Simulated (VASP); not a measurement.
Input of a VASP 6.6.1 run:

File INCAR:

```
PREC = Accurate
ENCUT = 520
EDIFF = 1E-6
ISMEAR = -1
SIGMA = 0.1
LREAL = False
LASPH = True
NELM = 150
ALGO = Normal
ISIF = 2
LWAVE = False
LCHARG = True
ISPIN = 2
MAGMOM = 4.5 4.5 4.5 4.5 0 0 0 0 0 0 0 0
LORBIT = 11
LMAXMIX = 4
LDAU = True
LDAUTYPE = 2
LDAUL = 2 -1
LDAUU = 3.9 0
LDAUJ = 0 0
LDAUPRINT = 1
GGA = PE
LELF = True
LVHAR = True
NBANDS = 66
```

Contents of KPOINTS:

```
Automatic mesh
0
Gamma
  2 7 4
```

POSCAR

```
MnO2
1.0
    9.5155000000      0.0000000000      0.0000000000
    0.0000000000      2.8644000000      0.0000000000
    0.0000000000      0.0000000000      4.7061000000
Mn O
4 8
Direct
    0.1416000000      0.2500000000      0.0407000000
    0.3584000000      0.7500000000      0.5407000000
    0.6416000000      0.2500000000      0.4593000000
    0.8584000000      0.7500000000      0.9593000000
    0.9577000000      0.2500000000      0.7819000000
    0.5423000000      0.7500000000      0.2819000000
    0.4577000000      0.2500000000      0.7181000000
    0.0423000000      0.7500000000      0.2181000000
    0.2791000000      0.2500000000      0.3420000000
    0.2209000000      0.7500000000      0.8420000000
    0.7791000000      0.2500000000      0.1580000000
    0.7209000000      0.7500000000      0.6580000000
```

Potentials or basis: VASP PAW PBE potentials, release 64 (Mn_pv, O).

The run is started by

```console
$ cat potpaw_PBE.64/Mn_pv/POTCAR potpaw_PBE.64/O/POTCAR > POTCAR
$ mpirun -np 1 vasp_std > vasp.out
```

Estimate the largest force.

1.434 eV/Å.

What does it give for the band gap on the k mesh?

0.73 eV (least direct gap 0.76 eV).

Estimate the net moment.

12.00 μB per cell.

Eigenvalues of the final occupation matrices:
```tsv
site	spin	trace	eigenvalues
site 1 d	1	4.00	0.54 0.58 0.96 0.96 0.97
site 1 d	2	0.84	0.08 0.09 0.09 0.26 0.34
site 2 d	1	4.00	0.54 0.58 0.96 0.96 0.97
site 2 d	2	0.84	0.08 0.09 0.09 0.26 0.34
site 3 d	1	4.00	0.54 0.58 0.96 0.96 0.97
site 3 d	2	0.84	0.08 0.09 0.09 0.26 0.34
site 4 d	1	4.00	0.54 0.58 0.96 0.96 0.97
site 4 d	2	0.84	0.08 0.09 0.09 0.26 0.34
```

Caveat: the run started ferromagnetic, and an antiferromagnetic order may lie lower in energy; forces of over 1 eV/Å act on the atoms, so gaps and moduli don't describe the material at rest. A k mesh can miss the band edges.

The PBE+U single point behind this (12 atoms in its input) took 6 min of wall time on one MPI rank of Intel Xeon Platinum 8559C (Emerald Rapids). The host was shared with other jobs.
